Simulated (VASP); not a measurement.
# Au (P6_3/mmc) in VASP: notebook

The runs below take Au through single point, with PBEsol.

Program: VASP 6.6.1. These are calculated values, not measurements. Logs are shortened: lines on timing, memory, paths and dates and some standing lists are left out, and cuts for length are marked.

### Step 1. The cell of the first run

It takes space group P6_3/mmc (No. 194, hexagonal). Conventional cell: a = 2.972 Å, b = 2.972 Å, c = 5.124 Å, α = 90.00°, β = 90.00°, γ = 120.00°. Au (site symmetry -6m2) has 12 Au at 2.97 to 3.08 Å within 3.9 Å.

This isn't the form of Au at room conditions, which is fcc.

### Step 2. Single point, PBEsol (strain +0.025 along x and y, +0.050 along z)

The input, INCAR:

```
PREC = Accurate
ENCUT = 520
EDIFF = 1E-7
ISMEAR = 0
SIGMA = 0.15
LREAL = F
LASPH = T
NELM = 60
ALGO = Fast
ISIF = 2
LWAVE = F
LCHARG = F
GGA = PS
NBANDS = 18
```

The input, KPOINTS:

```
Automatic mesh
0
Gamma
  18 18 10
```

The input, POSCAR:

```
Au
1.0
    2.9724983707      0.0000000000      0.0000000000
   -1.4862491853      2.5742591017      0.0000000000
    0.0000000000      0.0000000000      5.1240000000
Au
2
Direct
    0.3333333333      0.6666666667      0.7500000000
    0.6666666667      0.3333333333      0.2500000000
```

Potentials or basis: VASP PAW PBE potentials, release 64 (Au).

The run is started by

```console
> cat potpaw_PBE.64/Au/POTCAR > POTCAR
> mpirun -np 1 vasp_std > vasp.out
```

OUTCAR:

```text
PREC = Accurate
   ENCUT = 520
   EDIFF = 1E-7
   ISMEAR = 0
   LREAL = F
   LASPH = T
   NELM = 60
   ISIF = 2
   GGA = PS

 ion  position               nearest neighbor table
   1  0.333  0.667  0.750-   2 3.08   2 3.08   2 3.08   2 3.08   2 3.08   2 3.08
   2  0.667  0.333  0.250-   1 3.08   1 3.08   1 3.08   1 3.08   1 3.08   1 3.08

  LATTYP: Found a hexagonal cell.
 ALAT       =     2.9724983707
 C/A-ratio  =     1.7238024587

  Lattice vectors:

 A1 = (   2.9724983707,   0.0000000000,   0.0000000000)
 A2 = (  -1.4862491853,   2.5742591017,   0.0000000000)
 A3 = (   0.0000000000,   0.0000000000,   5.1240000000)

Analysis of symmetry for initial positions (statically):
=====================================================================
 Subroutine PRICEL returns:
 Original cell was already a primitive cell.

 Routine SETGRP: Setting up the symmetry group for a
 hexagonal supercell.

 Subroutine GETGRP returns: Found 24 space group operations
 (whereof 12 operations were pure point group operations)
 out of a pool of 24 trial point group operations.

The static configuration has the point symmetry D_3d.
 The point group associated with its full space group is D_6h.

Analysis of symmetry for dynamics (positions and initial velocities):
=====================================================================
 Subroutine PRICEL returns:
 Original cell was already a primitive cell.

 Routine SETGRP: Setting up the symmetry group for a
 hexagonal supercell.

 Subroutine GETGRP returns: Found 24 space group operations
 (whereof 12 operations were pure point group operations)
 out of a pool of 24 trial point group operations.

The dynamic configuration has the point symmetry D_3d.
 The point group associated with its full space group is D_6h.

 Subroutine INISYM returns: Found 24 space group operations
 (whereof 12 operations are pure point group operations),
 and found     1 'primitive' translations

----------------------------------------------------------------------------------------

                                     Primitive cell

  volume of cell :      39.2088

  direct lattice vectors                    reciprocal lattice vectors
     2.972498371  0.000000000  0.000000000     0.336417342  0.194230643  0.000000000
    -1.486249185  2.574259102  0.000000000     0.000000000  0.388461286  0.000000000
     0.000000000  0.000000000  5.124000000     0.000000000  0.000000000  0.195160031

  length of vectors
     2.972498371  2.972498371  5.124000000     0.388461286  0.388461286  0.195160031

  position of ions in fractional coordinates (direct lattice)
     0.333333333  0.666666667  0.750000000
     0.666666667  0.333333333  0.250000000

  ion indices of the primitive-cell ions
   primitive index   ion index
                 1           1
                 2           2

----------------------------------------------------------------------------------------

 KPOINTS: Automatic mesh

Automatic generation of k-mesh.
 Grid dimensions read from file:
 generate k-points for:   18   18   10

 Generating k-lattice:

  Cartesian coordinates                     Fractional coordinates (reciprocal lattice)
     0.018689852  0.010790591  0.000000000     0.055555556  0.000000000  0.000000000
     0.000000000  0.021581183  0.000000000     0.000000000  0.055555556  0.000000000
     0.000000000  0.000000000  0.019516003     0.000000000  0.000000000  0.100000000

  Length of vectors
     0.021581183  0.021581183  0.019516003

  Shift w.r.t. Gamma in fractional coordinates (k-lattice)
     0.000000000  0.000000000  0.000000000

 Subroutine IBZKPT returns following result:
 ===========================================

 Found    222 irreducible k-points:

 Following reciprocal coordinates:
            Coordinates               Weight
  0.000000  0.000000  0.000000      1.000000
  0.055556  0.000000  0.000000      6.000000
  0.111111  0.000000  0.000000      6.000000
  0.166667 -0.000000  0.000000      6.000000
  0.222222  0.000000  0.000000      6.000000
  0.277778  0.000000  0.000000      6.000000
[... 16 lines left out ...]
  0.333333  0.111111  0.000000     12.000000
  0.388889  0.111111  0.000000     12.000000
 [... further k-points ...]
   k-points           NKPTS =    222   k-points in BZ     NKDIM =    222   number of bands    NBANDS=     18
   number of dos      NEDOS =    301   number of ions     NIONS =      2
   total plane-waves  NPLWV =  23040
   dimension x,y,z NGX =    24 NGY =   24 NGZ =   40
   dimension x,y,z NGXF=    48 NGYF=   48 NGZF=   80
   ions per type =               2
   NGX,Y,Z   is equivalent  to a cutoff of  13.42, 13.42, 12.98 a.u.
   NGXF,Y,Z  is equivalent  to a cutoff of  26.85, 26.85, 25.96 a.u.
 SYSTEM =  unknown system
   PREC   = accura    normal or accurate (medium, high low for compatibility)
   ISTART =      0    job   : 0-new  1-cont  2-samecut
   ICHARG =      2    charge: 1-file 2-atom 10-const
   ISPIN  =      1    spin polarized calculation?
   LNONCOLLINEAR =      F non collinear calculations
   LSORBIT =      F    spin-orbit coupling
   LASPH  =      T    aspherical Exc in radial PAW
   ENCUT  =  520.0 eV  38.22 Ry    6.18 a.u.   5.53  5.53  9.53*2*pi/ulx,y,z
   NELM   =     60;   NELMIN=  2; NELMDL= -5     # of ELM steps
   EDIFF  = 0.1E-06   stopping-criterion for ELM
   LREAL  =      F    real-space projection
   EDIFFG = 0.1E-05   stopping-criterion for IOM
   NSW    =      0    number of steps for IOM
   IBRION =     -1    ionic relax: 0-MD 1-quasi-New 2-CG
   NFREE  =      0    steps in history (QN), initial steepest desc. (CG)
   ISIF   =      2    stress and relaxation
   ISYM   =      2    0-nonsym 1-usesym 2-fastsym
   POTIM  = 0.5000    time-step for ionic-motion
   TEBEG  =    0.0;   TEEND  =   0.0 temperature during run
   PSTRESS=    0.0 pullay stress
   NELECT =      22.0000    total number of electrons
   NUPDOWN=      -1.0000    fix difference up-down
   EMIN   =  10.00;   EMAX   =-10.00  energy-range for DOS
   EFERMI =   0.00;   METHOD = LEGACY
   ISMEAR =     0;   SIGMA  =   0.15  broadening in eV -4-tet -1-fermi 0-gaus
   EFERMI_NEDOS =   21; number of points for ismear=-14 and -15
   IALGO  =     68    algorithm
   IMIX   =      4    mixing-type and parameters
     AMIX     =   0.40;   BMIX     =  1.00
     AMIX_MAG =   1.60;   BMIX_MAG =  1.00
  volume/ion in A,a.u.               =      19.60       132.30
  Fermi-wavevector in a.u.,A,eV,Ry     =   1.350272  2.551645 24.806626  1.823236
  Thomas-Fermi vector in A             =   2.477791
   LORBIT       =      0    0 simple, 1 ext, 2 COOP (PROOUT), +10 PAW based schemes
   GGA     = PS    functional components
   LHFCALC =     F    Hartree Fock is set to
   AEXX    =    0.0000 exact exchange contribution
   IVDW    =     0    specifies the selected vdW correction
   LEPSILON=     F    determine dielectric tensor
   LRPA    =     F    only Hartree local field effects (RPA)
 non-spin polarized calculation
 RMM-DIIS sequential band-by-band and
 Gauss-broadening in eV      SIGMA  =   0.15
  energy-cutoff  :      520.00
  volume of cell :       39.21
 maximum number of plane-waves:      1081
 NGX is ok and might be reduce to    24

 number of electron      21.9999999 magnetization

 Free energy of the ion-electron system (eV)
  ---------------------------------------------------
  ext. energy  EPLUGINS =         0.00000000
  ---------------------------------------------------
  free energy    TOTEN  =        -7.53131839 eV

  energy without entropy =       -7.52358626  energy(sigma->0) =       -7.52745233

 E-fermi :   7.0874     XC(G=0): -12.0657

 val. band max:        7.0816826819   @ k =   0.2222   0.0000   0.2000
 cond. band min:       7.0978710941   @ k =   0.3889   0.1111   0.2000
 fundamental gap:      0.0161884122
 Fermi energy:         7.0874435802

 k-point     1 :       0.0000    0.0000    0.0000
  band No.  band energies     occupation
      1      -1.4169      2.00000
      2       0.7876      2.00000
      3       2.8612      2.00000
      4       3.1924      2.00000
      5       3.1924      2.00000
      6       3.4091      2.00000
[... 10 lines left out ...]
     17      24.5651      0.00000
     18      24.5651      0.00000

 k-point     2 :       0.0556    0.0000    0.0000
  band No.  band energies     occupation
      1      -1.3278      2.00000
      2       0.8622      2.00000
      3       2.8588      2.00000
      4       3.1906      2.00000
      5       3.2473      2.00000
      6       3.3795      2.00000
[... 10 lines left out ...]
     17      24.0397      0.00000
     18      24.3595      0.00000

 k-point     3 :       0.1111    0.0000    0.0000
  band No.  band energies     occupation
      1      -1.0655      2.00000
      2       1.0730      2.00000
      3       2.8207      2.00000
      4       3.2049      2.00000
      5       3.3271      2.00000
      6       3.4085      2.00000
[... 10 lines left out ...]
     17      22.9854      0.00000
     18      24.6438      0.00000

 k-point     4 :       0.1667   -0.0000    0.0000
  band No.  band energies     occupation
      1      -0.6482      2.00000
      2       1.3684      2.00000
      3       2.7468      2.00000
      4       3.1268      2.00000
      5       3.4182      2.00000
      6       3.4441      2.00000
[... 375 lines left out ...]
      4       2.9078      2.00000
      5       3.2213      2.00000
      6       3.2539      2.00000
[... 10 lines left out ...]
     17      20.2435      0.00000
     18      22.1163      0.00000

 k-point    23 :       0.3333    0.1111    0.0000
  band No.  band energies     occupation
      1       1.4421      2.00000
      2       1.6777      2.00000
      3       2.0550      2.00000
      4       3.2125      2.00000
      5       3.2189      2.00000
      6       3.4714      2.00000
[... 10 lines left out ...]
     17      19.1436      0.00000
     18      21.6529      0.00000

 k-point    24 :       0.3889    0.1111    0.0000
  band No.  band energies     occupation
      1       1.5332      2.00000
      2       1.5916      2.00000
      3       1.9309      2.00000
      4       3.2189      2.00000
      5       3.3824      2.00000
      6       3.4868      2.00000
[... 10 lines left out ...]
     17      18.2262      0.00000
     18      21.3789      0.00000

 [... further k-points ...]
[... 5 lines left out ...]
  --------------------------------------------------------------------------------------
  -------------------------------------------------------------------------------------
  Total       -3.9498925     -3.9498925     -3.8304601     -0.0000000     -0.0000000      0.0000000
  in kB     -161.4034640   -161.4034640   -156.5231281     -0.0000000     -0.0000000      0.0000000
  external PRESSURE =    -159.7766853 kB  Pullay stress =       0.0000000 kB

 VOLUME and BASIS-vectors are now :
 -----------------------------------------------------------------------------
  energy-cutoff  :      520.00
  volume of cell :       39.21
      direct lattice vectors                 reciprocal lattice vectors
     2.972498371  0.000000000  0.000000000     0.336417342  0.194230643  0.000000000
    -1.486249185  2.574259102  0.000000000     0.000000000  0.388461286  0.000000000
     0.000000000  0.000000000  5.124000000     0.000000000  0.000000000  0.195160031

 POSITION                                       TOTAL-FORCE (eV/Angst)
 -----------------------------------------------------------------------------------
     -0.00000      1.71617      3.84300         0.000000      0.000000      0.000000
      1.48625      0.85809      1.28100        -0.000000     -0.000000      0.000000
 -----------------------------------------------------------------------------------
    total drift:                               -0.000000      0.000000     -0.000000

  FREE ENERGIE OF THE ION-ELECTRON SYSTEM (eV)
  ---------------------------------------------------
  free  energy   TOTEN  =        -7.5313183871 eV

  energy  without entropy=       -7.5235862645  energy(sigma->0) =       -7.52745233
```

Wall time 2.4 min (1 thread of AMD EPYC 7R13 (Zen 3), shared host); peak memory 0.22 GiB.

What came out:

```yaml
Free_energy: -7.5313 eV
Pressure: -16.0 GPa
Band_gap_on_the_k_mesh: zero (bands 11 and 12 overlap by 6.01 eV)
```

Stress tensor (GPa, compression positive):
```
-16.14   0.00   0.00
  0.00 -16.14   0.00
  0.00   0.00 -15.65
```

Caveat: the cell differs from its parent crystal (strain +0.025 along x and y, +0.050 along z); the cell stands under tension; the PAW data sets were made with another functional, which shifts forces and pressure a little; spin-orbit coupling is left out, which moves the levels of the heavy elements.

(Part 1 of 2 ends here.)

The gap in the log of VASP goes by the Fermi energy; the results here count the filled bands.